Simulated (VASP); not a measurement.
# TaN (R-3m) in VASP: further runs, part 2 of 2

VASP 6.6.1. Earlier steps stand in the parts before.

## 5. Single point, PBEsol (10.75 Å³/atom)

This run uses another cell than the first one, of 10.75 Å³/atom.

File INCAR:

```
SYSTEM = TaN
ALGO = Normal
EDIFF = 1E-6
ENCUT = 520
GGA = PS
ISIF = 2
ISMEAR = 0
LASPH = .True.
LCHARG = .True.
LELF = .True.
LREAL = .False.
LVHAR = .True.
LWAVE = .False.
NBANDS = 15
NELM = 80
PREC = Accurate
SIGMA = 0.15
```

File KPOINTS:

```
k-points
0
Gamma
  20 20 20
  0 0 0
```

File POSCAR:

```
TaN
1.0
    0.1822563839      2.3015166620      2.3015166620
    2.3015166620      0.1822563839      2.3015166620
    2.3015166620      2.3015166620      0.1822563839
Ta N
1 1
Direct
    0.5000000000      0.5000000000      0.5000000000
    0.0000000000      0.0000000000      0.0000000000
```

Potentials or basis: VASP PAW PBE potentials, release 64 (Ta_pv, N).

Launch:

```console
$ cat potpaw_PBE.64/Ta_pv/POTCAR potpaw_PBE.64/N/POTCAR > POTCAR
$ mpirun -np 1 vasp_std > vasp.out
```

OUTCAR:

```text
SYSTEM = TaN
   EDIFF = 1E-6
   ENCUT = 520
   GGA = PS
   ISIF = 2
   ISMEAR = 0
   LASPH = .True.
   LREAL = .False.
   NELM = 80
   PREC = Accurate

 ion  position               nearest neighbor table
   1  0.500  0.500  0.500-   2 2.21   2 2.21   2 2.21   2 2.21   2 2.21   2 2.21
   2  0.000  0.000  0.000-   1 2.21   1 2.21   1 2.21   1 2.21   1 2.21   1 2.21

  LATTYP: Found a trigonal (rhomboedric) cell.
 ALAT       =     3.2599348583
 COS(alpha) =     0.5773793122

  Lattice vectors:

 A1 = (   0.1822563839,   2.3015166620,   2.3015166620)
 A2 = (   2.3015166620,   0.1822563839,   2.3015166620)
 A3 = (   2.3015166620,   2.3015166620,   0.1822563839)

Analysis of symmetry for initial positions (statically):
=====================================================================
 Subroutine PRICEL returns:
 Original cell was already a primitive cell.

 Routine SETGRP: Setting up the symmetry group for a
 trigonal (rhombohedral) supercell.

 Subroutine GETGRP returns: Found 12 space group operations
 (whereof 12 operations were pure point group operations)
 out of a pool of 12 trial point group operations.

The static configuration has the point symmetry D_3d.
[... 176 lines left out ...]
      7       5.8598      2.00000
      8       5.8598      2.00000
      9       7.6069      2.00000
     10       7.6069      2.00000
     11       9.5281      0.00001
     12       9.5281      0.00001
     13      11.0748      0.00000
     14      18.7916      0.00000
[... 401 lines left out ...]
      2     -26.6787      2.00000
      3     -26.5399      2.00000
      4      -6.9832      2.00000
      5      -0.0143      2.00000
      6       1.4498      2.00000
      7       2.6643      2.00000
      8       8.5717      1.99999
      9      10.0293      0.00000
     10      11.6465      0.00000
     11      14.2663      0.00000
     12      15.1624      0.00000
     13      16.0183      0.00000
     14      21.2063      0.00000
     15      21.6334      0.00000

 [... further k-points ...]

------------------------ aborting loop because EDIFF is reached ----------------------------------------

  FORCE on cell =-STRESS in cart. coord.  units (eV):
  Direction    XX          YY          ZZ          XY          YZ          ZX
  --------------------------------------------------------------------------------------
  -------------------------------------------------------------------------------------
  Total       -0.9445800     -0.9445800     -0.9445800     -0.5998772     -0.5998772     -0.5998772
  in kB      -70.4161842    -70.4161842    -70.4161842    -44.7194106    -44.7194106    -44.7194106
  external PRESSURE =     -70.4161842 kB  Pullay stress =       0.0000000 kB

 VOLUME and BASIS-vectors are now :
 -----------------------------------------------------------------------------
  energy-cutoff  :      520.00
  volume of cell :       21.49
      direct lattice vectors                 reciprocal lattice vectors
     0.182256384  2.301516662  2.301516662    -0.244917251  0.226945507  0.226945507
     2.301516662  0.182256384  2.301516662     0.226945507 -0.244917251  0.226945507
     2.301516662  2.301516662  0.182256384     0.226945507  0.226945507 -0.244917251

 POSITION                                       TOTAL-FORCE (eV/Angst)
 -----------------------------------------------------------------------------------
      2.39264      2.39264      2.39264        -0.000000      0.000000     -0.000000
      0.00000      0.00000      0.00000         0.000000      0.000000      0.000000
 -----------------------------------------------------------------------------------
    total drift:                                0.000000     -0.000000     -0.000000

  FREE ENERGIE OF THE ION-ELECTRON SYSTEM (eV)
  ---------------------------------------------------
  free  energy   TOTEN  =       -23.1308706385 eV

  energy  without entropy=      -23.1211899625  energy(sigma->0) =      -23.12603030
```

OSZICAR:

```text
N       E                     dE             d eps       ncg     rms          rms(c)
DAV:   1     0.883415436652E+02    0.88342E+02   -0.87900E+03 23462   0.113E+03
DAV:   2    -0.231313983211E+02   -0.11147E+03   -0.10498E+03 29135   0.302E+02
DAV:   3    -0.259101730057E+02   -0.27788E+01   -0.27586E+01 26048   0.444E+01
DAV:   4    -0.259212650220E+02   -0.11092E-01   -0.11088E-01 30713   0.300E+00
DAV:   5    -0.259213396201E+02   -0.74598E-04   -0.74597E-04 26415   0.218E-01    0.236E+01
DAV:   6    -0.232441875555E+02    0.26772E+01   -0.48848E+00 28966   0.250E+01    0.988E+00
DAV:   7    -0.231705299105E+02    0.73658E-01   -0.59350E-01 28127   0.598E+00    0.673E+00
DAV:   8    -0.231378388762E+02    0.32691E-01   -0.17310E-01 28981   0.335E+00    0.142E+00
DAV:   9    -0.231310396441E+02    0.67992E-02   -0.18906E-02 26461   0.110E+00    0.266E-01
DAV:  10    -0.231309306278E+02    0.10902E-03   -0.12330E-03 28582   0.400E-01    0.626E-02
DAV:  11    -0.231308711447E+02    0.59483E-04   -0.11393E-04 27070   0.121E-01    0.149E-02
DAV:  12    -0.231308706385E+02    0.50616E-06   -0.86530E-06 27378   0.270E-02
   1 F= -.23130871E+02 E0= -.23126030E+02  d E =-.968068E-02
```

stdout:

```text
POSCAR found type information on POSCAR TaN
 POSCAR found :  2 types and       2 ions
 scaLAPACK will be used
 -----------------------------------------------------------------------------
|                                                                             |
|                                                                             |
|     You enforced a specific xc type in the INCAR file but a different       |
|     I HOPE YOU KNOW WHAT YOU ARE DOING!                                     |
|                                                                             |
 -----------------------------------------------------------------------------

 LDA part: xc-table for (Slater+PW92), standard interpolation
 POSCAR, INCAR and KPOINTS ok, starting setup
 FFT: planning ... GRIDC
 FFT: planning ... GRID_SOFT
 FFT: planning ... GRID
 WAVECAR not read
 entering main loop
```

Wall time 82 s (1 thread of Intel Xeon Platinum 8559C (Emerald Rapids), shared host); peak memory 0.36 GiB.

Results:

```
Free energy            : -23.1309 eV
Pressure               : -7.0 GPa
Band gap on the k mesh : zero (bands 8 and 9 overlap by 2.81 eV)
```

Stress tensor (GPa, compression positive):
```
-7.04 -4.47 -4.47
-4.47 -7.04 -4.47
-4.47 -4.47 -7.04
```

Caveat: the cell stands under tension; the PAW data sets were made with another functional, which shifts forces and pressure a little; spin-orbit coupling is left out, which moves the levels of the heavy elements.

## 6. Single point, PBEsol (11.03 Å³/atom)

This run uses another cell than the first one, of 11.03 Å³/atom.

File INCAR:

```
  PREC = Accurate
  ENCUT = 520
  EDIFF = 1E-7
  ISMEAR = 0
  SIGMA = 0.15
  LREAL = False
  LASPH = True
  NELM = 60
  ALGO = Normal
  ISIF = 2
  LWAVE = False
  LCHARG = False
  GGA = PS
  NBANDS = 15
```

File KPOINTS:

```
regular mesh
0
Gamma
  20 20 20
```

File POSCAR:

```
TaN
1.0
    0.2787297498      2.3733921980      2.3733921980
    2.3733921980      0.2787297498      2.3733921980
    2.3733921980      2.3733921980      0.2787297498
Ta N
1 1
Direct
    0.5000000000      0.5000000000      0.5000000000
    0.0000000000      0.0000000000      0.0000000000
```

Potentials or basis: VASP PAW PBE potentials, release 64 (Ta_pv, N).

Launch:

```console
$ cat potpaw_PBE.64/Ta_pv/POTCAR potpaw_PBE.64/N/POTCAR > POTCAR
$ mpirun -np 1 vasp_std > vasp.out
```

OUTCAR:

```text
PREC = Accurate
   ENCUT = 520
   EDIFF = 1E-7
   ISMEAR = 0
   LREAL = False
   LASPH = True
   NELM = 60
   ISIF = 2
   GGA = PS

 ion  position               nearest neighbor table
   1  0.500  0.500  0.500-   2 2.24   2 2.24   2 2.24   2 2.24   2 2.24   2 2.24
   2  0.000  0.000  0.000-   1 2.24   1 2.24   1 2.24   1 2.24   1 2.24   1 2.24

  LATTYP: Found a trigonal (rhomboedric) cell.
 ALAT       =     3.3680367166
 COS(alpha) =     0.6132106929

  Lattice vectors:

[... 620 lines left out ...]
------------------------ aborting loop because EDIFF is reached ----------------------------------------

  FORCE on cell =-STRESS in cart. coord.  units (eV):
  Direction    XX          YY          ZZ          XY          YZ          ZX
  --------------------------------------------------------------------------------------
  -------------------------------------------------------------------------------------
  Total       -1.9274884     -1.9274884     -1.9274884     -0.8049909     -0.8049909     -0.8049909
  in kB     -140.0534309   -140.0534309   -140.0534309    -58.4915277    -58.4915277    -58.4915277
  external PRESSURE =    -140.0534309 kB  Pullay stress =       0.0000000 kB

 VOLUME and BASIS-vectors are now :
 -----------------------------------------------------------------------------
  energy-cutoff  :      520.00
  volume of cell :       22.05
      direct lattice vectors                 reciprocal lattice vectors
     0.278729750  2.373392198  2.373392198    -0.251941055  0.225462835  0.225462835
     2.373392198  0.278729750  2.373392198     0.225462835 -0.251941055  0.225462835
     2.373392198  2.373392198  0.278729750     0.225462835  0.225462835 -0.251941055

 POSITION                                       TOTAL-FORCE (eV/Angst)
 -----------------------------------------------------------------------------------
      2.51276      2.51276      2.51276        -0.000000      0.000000     -0.000000
      0.00000      0.00000      0.00000         0.000000      0.000000      0.000000
 -----------------------------------------------------------------------------------
    total drift:                                0.000000      0.000000      0.000000

  FREE ENERGIE OF THE ION-ELECTRON SYSTEM (eV)
  ---------------------------------------------------
  free  energy   TOTEN  =       -23.0113130718 eV

  energy  without entropy=      -23.0002360929  energy(sigma->0) =      -23.00577458
```

stdout:

```text
POSCAR found type information on POSCAR TaN
 POSCAR found :  2 types and       2 ions
 scaLAPACK will be used
 -----------------------------------------------------------------------------
|                                                                             |
|                                                                             |
|     You enforced a specific xc type in the INCAR file but a different       |
|     I HOPE YOU KNOW WHAT YOU ARE DOING!                                     |
|                                                                             |
 -----------------------------------------------------------------------------

 LDA part: xc-table for (Slater+PW92), standard interpolation
 POSCAR, INCAR and KPOINTS ok, starting setup
 FFT: planning ... GRIDC
 FFT: planning ... GRID_SOFT
 FFT: planning ... GRID
 WAVECAR not read
 entering main loop
```

Run time: 3.2 min. Hardware: 1 thread of Intel Xeon Platinum 8559C (Emerald Rapids), shared host; peak memory 0.39 GiB.

Results:

- Free energy: -23.0113 eV
- Pressure: -14.0 GPa
- Band gap on the k mesh: zero (bands 8 and 9 overlap by 2.06 eV)

Stress tensor (GPa, compression positive):
```
-14.01  -5.85  -5.85
 -5.85 -14.01  -5.85
 -5.85  -5.85 -14.01
```

Levels at points of the mesh, in eV from the Fermi level:
| k point | band 4 | band 5 | band 6 | band 7 | band 8 | band 9 | band 10 | band 11 | band 12 | band 13 |
| --- | --- | --- | --- | --- | --- | --- | --- | --- | --- | --- |
| (0.00, 0.00, 0.00) | -17.92 | -3.81 | -3.58 | -2.54 | -2.54 | -1.02 | -1.02 | 1.06 | 1.06 | 2.49 |
| (0.50, 0.00, 0.00) | -14.90 | -9.43 | -7.77 | -5.98 | -0.31 | 3.91 | 4.17 | 4.29 | 7.40 | 7.95 |
| (0.50, 0.50, 0.00) | -16.51 | -6.08 | -4.88 | -4.30 | -3.36 | 2.08 | 2.88 | 4.04 | 4.51 | 8.04 |
| (0.50, 0.50, 0.50) | -15.47 | -9.78 | -5.50 | -5.50 | 1.04 | 1.49 | 1.49 | 5.28 | 6.48 | 6.48 |

Caveat: the cell stands under tension; the PAW data sets were made with another functional, which shifts forces and pressure a little; spin-orbit coupling is left out, which moves the levels of the heavy elements.

## 7. Summary

| cell | gap on the mesh (eV) | pressure (GPa) |
| --- | --- | --- |
| a = 3.219 Å, angles 52.2°, 2 atoms | none | 38.8 |
| a = 2.899 Å, angles 65.4°, 2 atoms | none | 37.8 |
| a = 3.007 Å, angles 65.4°, 2 atoms | none | -7.3 |
| a = 3.260 Å, angles 54.7°, 2 atoms | none | -7.0 |
| a = 3.368 Å, angles 52.2°, 2 atoms | none | -14.0 |

Alike in all rows: task single point; level PBEsol; potentials or basis VASP PAW PBE potentials, release 64 (Ta_pv, N); no spin polarisation; k mesh 20 × 20 × 20; cutoff (eV) 520; smearing gaussian 0.15 eV.

Caveats: the PAW data sets were made with another functional, which shifts forces and pressure a little; spin-orbit coupling is left out, which moves the levels of the heavy elements; the cell stands under tension (at least some runs); the cell stands under pressure (at least some runs).

Absolute energies hang on the potentials; compare differences alone.
